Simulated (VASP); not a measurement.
# Zn2N (P3m1) in VASP: further runs

Runs on Zn2N. Level: PBE. Tasks: single point, relaxation of cell and atoms.

Program: VASP 6.6.1. These are calculated values, not measurements. Logs are shortened: lines on timing, memory, paths and dates and some standing lists are left out, and cuts for length are marked.

## 1. The cell of the first run

The structure is trigonal, space group P3m1 (No. 156). The conventional cell has a = 3.239 Å, b = 3.239 Å, c = 4.681 Å, α = 90.00°, β = 90.00°, γ = 120.00°. Zn (site symmetry 3m) has 1 N at 1.99 Å within 2.6 Å. Zn (site symmetry 3m) has 3 N at 1.99 Å within 2.6 Å. Within 2.6 Å of N (site symmetry 3m) lie 4 Zn at 1.99 Å.

## 2. Single point, PBE

The input, INCAR:

```
PREC = Accurate ; ENCUT = 520
EDIFF = 1E-6 ; ISMEAR = 0
SIGMA = 0.1 ; LREAL = F
LASPH = T ; NELM = 100
ALGO = Normal ; ISIF = 2
LWAVE = F ; LCHARG = F
GGA = PE ; NBANDS = 22
```

The input, KPOINTS:

```
Automatic mesh
0
Gamma
  6 6 4
```

The input, POSCAR:

```
Zn2N
1.0
    3.2390000000      0.0000000000      0.0000000000
   -1.6195000000      2.8050562800      0.0000000000
    0.0000000000      0.0000000000      4.6808842400
Zn N
2 1
Direct
    0.0000000000      0.0000000000      0.0000000000
    0.3333333300      0.6666666700      0.5692483700
    0.0000000000      0.0000000000      0.4248129000
```

Potentials or basis: VASP PAW PBE potentials, release 64 (Zn, N).

Run with:

```console
$ cat potpaw_PBE.64/Zn/POTCAR potpaw_PBE.64/N/POTCAR > POTCAR
$ mpirun -np 1 vasp_std > vasp.out
```

OUTCAR:

```text
PREC = Accurate
   ENCUT = 520
   EDIFF = 1E-6
   ISMEAR = 0
   LREAL = F
   LASPH = T
   NELM = 100
   ISIF = 2
   GGA = PE

 ion  position               nearest neighbor table
   1  0.000  0.000  0.000-   3 1.99   2 2.75   2 2.75   2 2.75
   2  0.333  0.667  0.569-   3 1.99   3 1.99   3 1.99   1 2.75   1 2.75   1 2.75
   3  0.000  0.000  0.425-   2 1.99   2 1.99   2 1.99   1 1.99

  LATTYP: Found a hexagonal cell.
 ALAT       =     3.2390000000
 C/A-ratio  =     1.4451633961

  Lattice vectors:

 A1 = (   3.2390000000,   0.0000000000,   0.0000000000)
 A2 = (  -1.6195000000,   2.8050562800,   0.0000000000)
 A3 = (   0.0000000000,   0.0000000000,   4.6808842400)

Analysis of symmetry for initial positions (statically):
=====================================================================
 Subroutine PRICEL returns:
 Original cell was already a primitive cell.

 Routine SETGRP: Setting up the symmetry group for a
 hexagonal supercell.

 Subroutine GETGRP returns: Found  6 space group operations
 (whereof  6 operations were pure point group operations)
 out of a pool of 24 trial point group operations.

The static configuration has the point symmetry C_3v.

Analysis of symmetry for dynamics (positions and initial velocities):
=====================================================================
 Subroutine PRICEL returns:
 Original cell was already a primitive cell.

 Routine SETGRP: Setting up the symmetry group for a
 hexagonal supercell.

 Subroutine GETGRP returns: Found  6 space group operations
 (whereof  6 operations were pure point group operations)
 out of a pool of 24 trial point group operations.

The dynamic configuration has the point symmetry C_3v.

 Subroutine INISYM returns: Found  6 space group operations
 (whereof  6 operations are pure point group operations),
 and found     1 'primitive' translations

----------------------------------------------------------------------------------------

                                     Primitive cell

  volume of cell :      42.5285

  direct lattice vectors                    reciprocal lattice vectors
     3.239000000  0.000000000  0.000000000     0.308737265  0.178249543  0.000000000
    -1.619500000  2.805056280  0.000000000     0.000000000  0.356499086  0.000000000
[... 80 lines left out ...]
   ISPIN  =      1    spin polarized calculation?
   LNONCOLLINEAR =      F non collinear calculations
   LSORBIT =      F    spin-orbit coupling
   LASPH  =      T    aspherical Exc in radial PAW
   ENCUT  =  520.0 eV  38.22 Ry    6.18 a.u.   6.02  6.02  8.70*2*pi/ulx,y,z
   NELM   =    100;   NELMIN=  2; NELMDL= -5     # of ELM steps
   EDIFF  = 0.1E-05   stopping-criterion for ELM
   LREAL  =      F    real-space projection
   EDIFFG = 0.1E-04   stopping-criterion for IOM
   NSW    =      0    number of steps for IOM
   IBRION =     -1    ionic relax: 0-MD 1-quasi-New 2-CG
   NFREE  =      0    steps in history (QN), initial steepest desc. (CG)
   ISIF   =      2    stress and relaxation
   ISYM   =      2    0-nonsym 1-usesym 2-fastsym
   POTIM  = 0.5000    time-step for ionic-motion
   TEBEG  =    0.0;   TEEND  =   0.0 temperature during run
   PSTRESS=    0.0 pullay stress
   NELECT =      29.0000    total number of electrons
   NUPDOWN=      -1.0000    fix difference up-down
   EMIN   =  10.00;   EMAX   =-10.00  energy-range for DOS
   EFERMI =   0.00;   METHOD = LEGACY
   ISMEAR =     0;   SIGMA  =   0.10  broadening in eV -4-tet -1-fermi 0-gaus
   EFERMI_NEDOS =   21; number of points for ismear=-14 and -15
   IALGO  =     38    algorithm
   IMIX   =      4    mixing-type and parameters
     AMIX     =   0.40;   BMIX     =  1.00
     AMIX_MAG =   1.60;   BMIX_MAG =  1.00
  volume/ion in A,a.u.               =      14.18        95.67
  Fermi-wavevector in a.u.,A,eV,Ry     =   1.440945  2.722991 28.250076  2.076322
  Thomas-Fermi vector in A             =   2.559632
   LORBIT       =      0    0 simple, 1 ext, 2 COOP (PROOUT), +10 PAW based schemes
   GGA     = PE    functional components
   LHFCALC =     F    Hartree Fock is set to
   AEXX    =    0.0000 exact exchange contribution
   IVDW    =     0    specifies the selected vdW correction
   LEPSILON=     F    determine dielectric tensor
   LRPA    =     F    only Hartree local field effects (RPA)
 non-spin polarized calculation
 Gauss-broadening in eV      SIGMA  =   0.10
  energy-cutoff  :      520.00
  volume of cell :       42.53
 maximum number of plane-waves:      1164
   NGX = 13   NGY = 13   NGZ = 17

 number of electron      29.0000008 magnetization

 Free energy of the ion-electron system (eV)
  ---------------------------------------------------
  ext. energy  EPLUGINS =         0.00000000
  ---------------------------------------------------
  free energy    TOTEN  =        -9.21326248 eV

  energy without entropy =       -9.19982176  energy(sigma->0) =       -9.20654212

 E-fermi :   1.7648     XC(G=0): -10.8300

 val. band max:        1.7626872068   @ k =   0.1667   0.0000   0.2500
 cond. band min:       1.7748832397   @ k =   0.0000   0.1667   0.2500
 fundamental gap:      0.0121960329
 Fermi energy:         1.7648275375

 k-point     1 :       0.0000    0.0000    0.0000
  band No.  band energies     occupation
      1     -12.8306      2.00000
      2      -5.2363      2.00000
      3      -4.9802      2.00000
      4      -4.9802      2.00000
      5      -4.9414      2.00000
      6      -4.8282      2.00000
[... 589 lines left out ...]
     21      15.6767      0.00000
     22      17.1255      0.00000

------------------------ aborting loop because EDIFF is reached ----------------------------------------

  FORCE on cell =-STRESS in cart. coord.  units (eV):
  Direction    XX          YY          ZZ          XY          YZ          ZX
  --------------------------------------------------------------------------------------
  -------------------------------------------------------------------------------------
  Total        0.4826379      0.4826379     -1.0692329     -0.0000000      0.0000000      0.0000000
  in kB       18.1824154     18.1824153    -40.2812060     -0.0000000      0.0000000      0.0000000
  external PRESSURE =      -1.3054584 kB  Pullay stress =       0.0000000 kB

 VOLUME and BASIS-vectors are now :
 -----------------------------------------------------------------------------
  energy-cutoff  :      520.00
  volume of cell :       42.53
      direct lattice vectors                 reciprocal lattice vectors
     3.239000000  0.000000000  0.000000000     0.308737265  0.178249543  0.000000000
    -1.619500000  2.805056280  0.000000000     0.000000000  0.356499086  0.000000000
     0.000000000  0.000000000  4.680884240     0.000000000  0.000000000  0.213634849

 POSITION                                       TOTAL-FORCE (eV/Angst)
 -----------------------------------------------------------------------------------
      0.00000      0.00000      0.00000         0.000000     -0.000000      0.378208
     -0.00000      1.87004      2.66459         0.000000      0.000000     -0.681335
      0.00000      0.00000      1.98850        -0.000000     -0.000000      0.303127
 -----------------------------------------------------------------------------------
    total drift:                               -0.000002     -0.000000     -0.000418

  FREE ENERGIE OF THE ION-ELECTRON SYSTEM (eV)
  ---------------------------------------------------
  free  energy   TOTEN  =        -9.2132624765 eV

  energy  without entropy=       -9.1998217631  energy(sigma->0) =       -9.20654212
```

Run time: 22 s. Hardware: 1 thread of AMD EPYC 7R13 (Zen 3), shared host; peak memory 0.13 GiB.

What came out:

```
Free energy   : -9.2133 eV
Pressure      : -0.1 GPa
Largest force : 0.681 eV/Å
```

Forces in eV/Å, atoms in the order of the input:
```
Zn   0.000  0.000  0.378
Zn   0.000  0.000 -0.681
N    0.000  0.000  0.303
```

Levels at points of the mesh, in eV from the Fermi level:
| k point | band 10 | band 11 | band 12 | band 13 | band 14 | band 15 | band 16 | band 17 | band 18 | band 19 |
| --- | --- | --- | --- | --- | --- | --- | --- | --- | --- | --- |
| (0.00, 0.00, 0.00) | -5.85 | -5.85 | -4.70 | -3.31 | 0.32 | 0.32 | 5.56 | 6.40 | 11.33 | 11.33 |
| (0.50, 0.00, 0.00) | -5.74 | -5.64 | -4.98 | -2.47 | -1.18 | -0.11 | 1.25 | 5.40 | 7.48 | 8.51 |
| (0.00, 0.00, 0.50) | -5.98 | -5.86 | -5.86 | 0.41 | 0.41 | 0.98 | 2.35 | 8.43 | 10.89 | 10.89 |
| (0.50, 0.00, 0.50) | -5.76 | -5.61 | -4.17 | -3.19 | -0.98 | -0.90 | 2.84 | 5.92 | 7.44 | 8.06 |

Caveat: the k points lie up to 0.37 Å⁻¹ apart.

## 3. Relaxation of cell and atoms, PBE

The input, INCAR:

```
SYSTEM = Zn2N
PREC = Accurate
ENCUT = 600
EDIFF = 1E-6
ISMEAR = 0
SIGMA = 0.1
LREAL = .False.
LASPH = .True.
NELM = 60
ALGO = Normal
ISIF = 3
LWAVE = .False.
LCHARG = .False.
GGA = PE
IBRION = 2
NSW = 90
EDIFFG = -0.04
```

The input, KPOINTS:

```
regular mesh
0
Gamma
  6 6 4
  0 0 0
```

POSCAR is that of step 2.

Potentials or basis: VASP PAW PBE potentials, release 64 (Zn, N).

Run with:

```console
$ cat potpaw_PBE.64/Zn/POTCAR potpaw_PBE.64/N/POTCAR > POTCAR
$ mpirun -np 1 vasp_std > vasp.out
```

Wall time 5.6 min (1 thread of AMD EPYC 7R13 (Zen 3), shared host); peak memory 0.16 GiB.

The run converged. Its results:

```yaml
Free_energy: -9.6880 eV
Relaxed_volume: 14.52 Å³/atom
Relaxed_cell: a = 3.529 Å, b = 3.529 Å, c = 4.038 Å, α = 90.00°, β = 90.00°, γ = 120.00°
Space_group_after_relaxing_to_0.05_Å: P-6m2 (No. 187)
Energy_gained_by_relaxing: 157.9 meV/atom
Ionic_steps: 27
Pressure_after_relaxing: 0.3 GPa
Largest_force_after_relaxing: 0.019 eV/Å
```

Forces on the atoms (eV/Å):
```
Zn   0.000  0.000 -0.019
Zn   0.000  0.000  0.011
N    0.000  0.000  0.007
```

The path:
```csv
step,energy change (eV),largest force (eV/Å),pressure (GPa),volume (Å³)
1,0.0000,0.6807,-0.37,42.53
2,-0.0526,0.5563,1.52,42.32
3,-0.0977,1.8403,7.17,41.59
4,-0.1061,1.3446,5.23,41.82
5,-0.1240,1.3590,5.10,41.96
6,-0.1775,1.4144,4.75,42.35
7,-0.2566,1.6499,3.36,43.09
8,-0.3227,2.0644,0.67,44.44
9,-0.4246,0.9816,-1.70,45.07
10,-0.4429,0.2402,-2.75,45.53
11,-0.4433,0.3405,-2.63,45.47
12,-0.4575,0.2666,-1.57,44.79
13,-0.4670,0.1807,-0.38,44.04
14,-0.4648,0.0529,2.29,42.56
15,-0.4697,0.1098,0.52,43.45
16,-0.4697,0.1012,0.56,43.38
17,-0.4717,0.0622,0.21,43.48
18,-0.4724,0.0525,0.03,43.56
19,-0.4725,0.1070,-0.37,43.70
20,-0.4727,0.0774,0.27,43.62
21,-0.4727,0.0898,-0.09,43.65
22,-0.4727,0.0836,0.00,43.63
23,-0.4730,0.0493,0.03,43.65
24,-0.4731,0.0454,-0.13,43.68
25,-0.4734,0.0408,-0.02,43.62
26,-0.4736,0.0402,0.30,43.50
27,-0.4737,0.0187,0.26,43.55
```

Final structure:
```
Zn N
1.0
     3.52884    0.00000    0.00000
    -1.76442    3.05606    0.00000
     0.00000    0.00000    4.03817
Zn N
2 1
Direct
  0.00000 0.00000 0.99856
  0.33333 0.66667 0.49694
  0.00000 0.00000 0.49856
```

Levels at points of the mesh, in eV from the Fermi level:
```csv
k point,band 12,band 13,band 14,band 15,band 16,band 17,band 18
"(0.00, 0.00, 0.00)",-5.11,-2.94,-1.67,-1.67,3.49,5.93,7.94
"(0.50, 0.00, 0.00)",-6.27,-3.75,-3.33,-0.13,1.76,4.67,5.13
"(0.00, 0.00, 0.50)",-6.91,-1.26,-1.26,0.60,1.83,8.04,8.04
"(0.50, 0.00, 0.50)",-4.84,-4.54,-2.68,-1.53,3.71,3.77,5.57
```

Caveat: the k points lie up to 0.39 Å⁻¹ apart in the final cell.
